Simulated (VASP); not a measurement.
Input of a VASP 6.6.1 run:

POSCAR

```
Cu
1.0
    0.0000000000      1.7817979474      1.7817979474
    1.7817979474      0.0000000000      1.7817979474
    1.7817979474      1.7817979474      0.0000000000
Cu
1
Direct
    0.0000000000      0.0000000000      0.0000000000
```

File INCAR.step1:

```
ALGO = Normal
EDIFF = 1E-5
ENCUT = 660
GGA = PE
GGA_COMPAT = False
ISMEAR = 0
LASPH = True
LCHARG = False
LREAL = False
LWAVE = True
NBANDS = 12
NELM = 120
PREC = Accurate
SIGMA = 0.1
```

Contents of INCAR.step2:

```
ALGO = Normal
BPARAM = 11.95
CPARAM = 0.0093
EDIFF = 1E-6
ENCUT = 660
GGA_COMPAT = False
ISIF = 2
ISMEAR = 0
ISTART = 1
IVDW_NL = 2
LASPH = True
LCHARG = False
LMIXTAU = True
LREAL = False
LUSE_VDW = True
LWAVE = False
METAGGA = R2SCAN
NBANDS = 12
NELM = 120
PREC = Accurate
SIGMA = 0.1
```

KPOINTS

```
k-points
0
Gamma
  20 20 20
```

Potentials or basis: VASP PAW PBE potentials, release 64 (Cu).

The run is started by

```console
$ cat potpaw_PBE.64/Cu/POTCAR > POTCAR
$ cp INCAR.step1 INCAR
$ mpirun -np 1 vasp_std > vasp.out
$ cp INCAR.step2 INCAR
$ mpirun -np 1 vasp_std > vasp.out
```

Problem. Estimate the pressure.

Solution. 0.5 GPa.

Problem. Estimate the band gap on the k mesh.

Solution. Zero (an odd number of electrons rules out a gap without spin polarisation).

Caveat: the PAW data sets were made with another functional, which shifts forces and pressure a little.

The VASP run behind this needed 3.3 min of wall time on one MPI rank of Intel Xeon 8481C. The host was shared with other jobs.
